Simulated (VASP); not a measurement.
# PaTe (F-43m) in VASP: further runs

The runs below take PaTe through single point, with PBE+U.

Everything below comes from runs of VASP 6.6.1. Logs are shortened: lines on timing, memory, paths and dates and some standing lists are left out, and cuts for length are marked.

**1. The cell of the first run**

It takes space group F-43m (No. 216, cubic). Conventional cell: a = 7.167 Å, b = 7.167 Å, c = 7.167 Å, α = 90.00°, β = 90.00°, γ = 90.00°. Pa (site symmetry -43m) has 4 Te at 3.10 Å within 4.1 Å. Within 4.1 Å of Te (site symmetry -43m) lie 4 Pa at 3.10 Å.

**2. Single point, PBE+U, collinear spin**

INCAR reads:

```
ALGO = Fast
EDIFF = 1E-6
ENCUT = 520
GGA = PE
ISIF = 2
ISMEAR = 0
ISPIN = 2
LASPH = True
LCHARG = False
LDAU = True
LDAUJ = 0 0
LDAUL = 3 -1
LDAUPRINT = 1
LDAUTYPE = 2
LDAUU = 3 0
LMAXMIX = 6
LORBIT = 11
LREAL = False
LWAVE = False
MAGMOM = 1.94 0
NBANDS = 20
NELM = 150
PREC = Accurate
SIGMA = 0.05
```

KPOINTS reads:

```
k-points
0
Gamma
  6 6 6
```

POSCAR reads:

```
PaTe
1.0
    0.0000000000      3.5837128073      3.5837128073
    3.5837128073      0.0000000000      3.5837128073
    3.5837128073      3.5837128073      0.0000000000
Pa Te
1 1
Direct
    0.0000000000      0.0000000000      0.0000000000
    0.2500000000      0.2500000000      0.2500000000
```

Potentials or basis: VASP PAW PBE potentials, release 64 (Pa, Te).

The run is started by

```
cat potpaw_PBE.64/Pa/POTCAR potpaw_PBE.64/Te/POTCAR > POTCAR
mpirun -np 1 vasp_std > vasp.out
```

OUTCAR:

```text
EDIFF = 1E-6
   ENCUT = 520
   GGA = PE
   ISIF = 2
   ISMEAR = 0
   ISPIN = 2
   LASPH = True
   LORBIT = 11
   LREAL = False
   NELM = 150
   PREC = Accurate

 ion  position               nearest neighbor table
   1  0.000  0.000  0.000-   2 3.10   2 3.10   2 3.10   2 3.10
   2  0.250  0.250  0.250-   1 3.10   1 3.10   1 3.10   1 3.10

  LATTYP: Found a face centered cubic cell.
 ALAT       =     7.1674256146

  Lattice vectors:

 A1 = (   0.0000000000,   3.5837128073,   3.5837128073)
 A2 = (   3.5837128073,   0.0000000000,   3.5837128073)
 A3 = (   3.5837128073,   3.5837128073,   0.0000000000)

Analysis of symmetry for initial positions (statically):
=====================================================================
 Subroutine PRICEL returns:
 Original cell was already a primitive cell.

 Routine SETGRP: Setting up the symmetry group for a
 face centered cubic supercell.

 Subroutine GETGRP returns: Found 24 space group operations
 (whereof 24 operations were pure point group operations)
 out of a pool of 48 trial point group operations.

The static configuration has the point symmetry T_d .

Analysis of symmetry for dynamics (positions and initial velocities):
=====================================================================
 Subroutine PRICEL returns:
 Original cell was already a primitive cell.

 Routine SETGRP: Setting up the symmetry group for a
 face centered cubic supercell.

 Subroutine GETGRP returns: Found 24 space group operations
 (whereof 24 operations were pure point group operations)
 out of a pool of 48 trial point group operations.

The dynamic configuration has the point symmetry T_d .

Analysis of structural, dynamic, and magnetic symmetry:
=====================================================================
 Subroutine PRICEL returns:
 Original cell was already a primitive cell.

 Routine SETGRP: Setting up the symmetry group for a
 face centered cubic supercell.

 Subroutine GETGRP returns: Found 24 space group operations
 (whereof 24 operations were pure point group operations)
 out of a pool of 48 trial point group operations.

The overall configuration has the point symmetry T_d .

 Subroutine INISYM returns: Found 24 space group operations
[... 169 lines left out ...]
  o =  0.0608  v = -0.0500  0.0000 -0.0387 -0.1845  0.6006  0.0000 -0.7754  0.0000  0.0000  0.0000  0.0000  0.0000  0.0000  0.0000      0.0000  0.0000  0.0000  0.0000  0.0000  0.0000  0.0000  0.0000  0.0000  0.0000  0.0000  0.0000  0.0000  0.0000
  o =  0.0608  v = -0.7888  0.0000 -0.6110 -0.0091 -0.0404 -0.0000  0.0522  0.0000  0.0000  0.0000  0.0000  0.0000  0.0000  0.0000      0.0000  0.0000  0.0000  0.0000  0.0000  0.0000  0.0000  0.0000  0.0000  0.0000  0.0000  0.0000  0.0000  0.0000
  o =  0.9329  v =  0.0000  1.0000  0.0000  0.0000 -0.0000 -0.0000  0.0000  0.0000  0.0000  0.0000  0.0000  0.0000  0.0000  0.0000      0.0000  0.0000  0.0000  0.0000  0.0000  0.0000  0.0000  0.0000  0.0000  0.0000  0.0000  0.0000  0.0000  0.0000

 number of electron      19.0000002 magnetization       1.4843198

 Free energy of the ion-electron system (eV)
  ---------------------------------------------------
  ext. energy  EPLUGINS =         0.00000000
  ---------------------------------------------------
  free energy    TOTEN  =       -10.81332829 eV

  energy without entropy =      -10.80593140  energy(sigma->0) =      -10.80962984

 E-fermi :   5.5648     XC(G=0):  -8.3723

 val. band max:        5.5579348578   @ k =  -0.3333   0.1667   0.0000
 cond. band min:       5.5829828305   @ k =   0.5000   0.1667   0.0000
 fundamental gap:      0.0250479727
 Fermi energy:         5.5647968982

 spin component 1

 k-point     1 :       0.0000    0.0000    0.0000
  band No.  band energies     occupation
      1     -38.4503      1.00000
      2     -14.7434      1.00000
      3     -14.7434      1.00000
      4     -14.7432      1.00000
      5      -6.7427      1.00000
      6       1.4530      1.00000
[... 344 lines left out ...]
      6       0.8156      1.00000
[... 12 lines left out ...]
     19       7.3137      0.00000
     20       7.9456      0.00000
 Fermi energy:         5.5647968982

 spin component 2

 k-point     1 :       0.0000    0.0000    0.0000
  band No.  band energies     occupation
      1     -37.7428      1.00000
      2     -14.1976      1.00000
      3     -14.1976      1.00000
      4     -14.1976      1.00000
      5      -6.7080      1.00000
      6       1.5879      1.00000
[... 357 lines left out ...]
     19       7.7829      0.00000
     20       8.3247      0.00000

------------------------ aborting loop because EDIFF is reached ----------------------------------------

  FORCE on cell =-STRESS in cart. coord.  units (eV):
  Direction    XX          YY          ZZ          XY          YZ          ZX
  --------------------------------------------------------------------------------------
  -------------------------------------------------------------------------------------
  Total       -1.8073781     -1.8073781     -1.8073781      0.0000000     -0.0000000      0.0000000
  in kB      -31.4579204    -31.4579204    -31.4579204      0.0000000     -0.0000000      0.0000000
  external PRESSURE =     -31.4579204 kB  Pullay stress =       0.0000000 kB

 VOLUME and BASIS-vectors are now :
 -----------------------------------------------------------------------------
  energy-cutoff  :      520.00
  volume of cell :       92.05
      direct lattice vectors                 reciprocal lattice vectors
     0.000000000  3.583712807  3.583712807    -0.139520109  0.139520109  0.139520109
     3.583712807  0.000000000  3.583712807     0.139520109 -0.139520109  0.139520109
     3.583712807  3.583712807  0.000000000     0.139520109  0.139520109 -0.139520109

 POSITION                                       TOTAL-FORCE (eV/Angst)
 -----------------------------------------------------------------------------------
      0.00000      0.00000      0.00000         0.000000      0.000000      0.000000
      1.79186      1.79186      1.79186        -0.000000     -0.000000     -0.000000
 -----------------------------------------------------------------------------------
    total drift:                                0.000000      0.000000      0.000000

  FREE ENERGIE OF THE ION-ELECTRON SYSTEM (eV)
  ---------------------------------------------------
  free  energy   TOTEN  =       -10.8133282863 eV

  energy  without entropy=      -10.8059313967  energy(sigma->0) =      -10.80962984

 total charge

# of ion       s       p       d       f       tot
--------------------------------------------------
    1        2.128   5.812   1.117   1.260  10.317
    2        1.341   2.076   0.052   0.000   3.469
--------------------------------------------------
tot          3.469   7.888   1.169   1.260  13.787

 magnetization (x)

# of ion       s       p       d       f       tot
--------------------------------------------------
    1        0.024   0.018   0.189   1.088   1.319
    2       -0.008  -0.038   0.014   0.000  -0.032
--------------------------------------------------
tot          0.016  -0.020   0.203   1.088   1.288
```

OSZICAR:

```text
N       E                     dE             d eps       ncg     rms          rms(c)
DAV:   1     0.165174579696E+03    0.16517E+03   -0.67577E+03  1280   0.807E+02
DAV:   2     0.128592154669E+02   -0.15232E+03   -0.14293E+03  1396   0.194E+02
DAV:   3    -0.790031979241E+01   -0.20760E+02   -0.20242E+02  1604   0.802E+01
[... 15 lines left out ...]
RMM:  19    -0.108133044344E+02   -0.25712E-04   -0.15806E-04  2312   0.438E-02    0.161E-02
RMM:  20    -0.108133194011E+02   -0.14967E-04   -0.76703E-05  2095   0.273E-02    0.678E-03
RMM:  21    -0.108133236535E+02   -0.42524E-05   -0.36875E-05  1976   0.179E-02    0.398E-03
RMM:  22    -0.108133260025E+02   -0.23489E-05   -0.21697E-05  1795   0.135E-02    0.248E-03
RMM:  23    -0.108133275353E+02   -0.15328E-05   -0.13734E-05  1678   0.101E-02    0.151E-03
RMM:  24    -0.108133282863E+02   -0.75099E-06   -0.72732E-06  1504   0.762E-03
   1 F= -.10813328E+02 E0= -.10809630E+02  d E =-.739689E-02  mag=     1.4843
```

Run time: 79 s. Hardware: 1 thread of Intel Xeon 6975P-C (Granite Rapids), shared host; peak memory 0.32 GiB.

Results:

| Quantity | Value |
| --- | --- |
| Free energy | -10.8133 eV |
| Pressure | -3.1 GPa |
| Net moment | 1.48 μB per cell |
| Site moments | Pa +1.32; Te -0.03 μB |
| Valence electrons inside the program's atomic spheres | Pa 10.32; Te 3.47 |

Eigenvalues of the final occupation matrices:
| site | spin | trace | eigenvalues |
| --- | --- | --- | --- |
| site 1 f | 1 | 1.18 | 0.02 0.02 0.02 0.06 0.06 0.06 0.93 |
| site 1 f | 2 | 0.09 | 0.01 0.01 0.01 0.01 0.01 0.01 0.02 |

Caveat: the cell stands under tension; spin-orbit coupling is left out, which moves the levels of the heavy elements; the U is typed as a test and isn't derived for this compound.

**3. Single point, PBE+U, collinear spin**

This run uses another cell than the first one, of 47.88 Å³/atom.

INCAR reads:

```
SYSTEM = PaTe
PREC = Accurate
ENCUT = 520
EDIFF = 1E-6
ISMEAR = 0
SIGMA = 0.05
LREAL = .False.
LASPH = .True.
NELM = 150
ALGO = Fast
ISIF = 2
LWAVE = .False.
LCHARG = .True.
ISPIN = 2
MAGMOM = 2 0
LORBIT = 11
LMAXMIX = 6
LDAU = .True.
LDAUTYPE = 2
LDAUL = 3 -1
LDAUU = 3 0
LDAUJ = 0 0
LDAUPRINT = 1
GGA = PE
LELF = .True.
LVHAR = .True.
NBANDS = 20
```

KPOINTS reads:

```
Automatic mesh
0
Gamma
  4 4 4
  0 0 0
```

POSCAR reads:

```
PaTe
1.0
    0.0000000000      3.6312639775      3.6312639775
    3.6312639775      0.0000000000      3.6312639775
    3.6312639775      3.6312639775      0.0000000000
Pa Te
1 1
Direct
    0.0000000000      0.0000000000      0.0000000000
    0.2500000000      0.2500000000      0.2500000000
```

Potentials or basis: VASP PAW PBE potentials, release 64 (Pa, Te).

The run is started by

```
cat potpaw_PBE.64/Pa/POTCAR potpaw_PBE.64/Te/POTCAR > POTCAR
mpirun -np 1 vasp_std > vasp.out
```

Run time: 52 s. Hardware: 1 thread of Intel Xeon 6975P-C (Granite Rapids), shared host; peak memory 0.3 GiB.

The run converged. Its results:

| Item | Value |
| --- | --- |
| Free energy | -10.7191 eV |
| Pressure | -4.1 GPa |
| Net moment | 1.75 μB per cell |
| Site moments | Pa +1.46; Te -0.03 μB |
| Valence electrons inside the program's atomic spheres | Pa 10.29; Te 3.45 |

Levels at points of the mesh, in eV from the Fermi level:
Spin up:
| k point | band 8 | band 9 | band 10 | band 11 | band 12 | band 13 |
| --- | --- | --- | --- | --- | --- | --- |
| (0.00, 0.00, 0.00) | -4.01 | -2.65 | -0.34 | 0.20 | 0.20 | 0.20 |
| (0.50, 0.00, 0.00) | -3.72 | -2.45 | -0.09 | 0.20 | 0.20 | 0.41 |
| (0.50, 0.50, 0.00) | -3.24 | -2.43 | -0.77 | 0.07 | 0.22 | 0.22 |
Spin down:
```tsv
k point	band 5	band 6	band 7	band 8	band 9	band 10	band 11	band 12	band 13	band 14
(0.00, 0.00, 0.00)	-12.15	-3.85	-3.85	-3.85	-0.60	0.61	0.61	1.06	1.06	1.06
(0.50, 0.00, 0.00)	-11.78	-4.18	-3.58	-3.58	0.55	0.69	0.69	0.71	1.07	1.07
(0.50, 0.50, 0.00)	-11.65	-4.63	-3.14	-3.14	-0.41	0.29	0.99	1.00	1.00	1.29
```

Eigenvalues of the final occupation matrices:
```csv
site,spin,trace,eigenvalues
site 1 f,1,1.22,0.02 0.02 0.02 0.07 0.07 0.07 0.94
site 1 f,2,0.06,0.01 0.01 0.01 0.01 0.01 0.01 0.01
```

Caveat: the k points lie up to 0.37 Å⁻¹ apart; spin-orbit coupling is left out, which moves the levels of the heavy elements; the U is typed as a test and isn't derived for this compound.
